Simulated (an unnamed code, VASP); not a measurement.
**One calculation of Si7C8, two programs**

```
CELL_PARAMETERS angstrom
0.00000 4.35800 4.35800
4.35800 0.00000 4.35800
4.35800 4.35800 0.00000
ATOMIC_POSITIONS crystal
C 0.13651 0.13651 0.13651
C 0.13651 0.13651 0.59047
C 0.13651 0.59047 0.13651
C 0.12506 0.62498 0.62498
C 0.59047 0.13651 0.13651
C 0.62498 0.12506 0.62498
C 0.62498 0.62498 0.12506
C 0.62498 0.62498 0.62498
Si 0.99653 0.99653 0.50347
Si 0.99653 0.50347 0.99653
Si 0.99653 0.50347 0.50347
Si 0.50347 0.99653 0.99653
Si 0.50347 0.99653 0.50347
Si 0.50347 0.50347 0.99653
Si 0.50000 0.50000 0.50000
```

Alike in both runs: functional PBE; k mesh 2 × 2 × 2; occupations fermi-dirac, width 0.05 eV; no spin polarisation.

The unnamed code relaxed the structure, and its values are those at the end. VASP's run is a single point on that final structure, the one shown.

```csv
,VASP,unnamed code
version,VASP 6.6.1,unnamed code
potentials or method,"VASP PAW PBE potentials, release 64 (C, Si), cutoff 520 eV","plane waves, PAW"
valence electrons in the cell,60,60
```

```tsv
	VASP	unnamed code	unnamed code less VASP
gap on the k mesh at the Fermi level (eV)	none	none	-
rms of the force components (eV/Å)	0.004	0.002	-0.0022
```

A gap of «none» marks a metal or a gap that the smearing closes.

The k mesh is coarse, so the values compare programs but aren't converged.
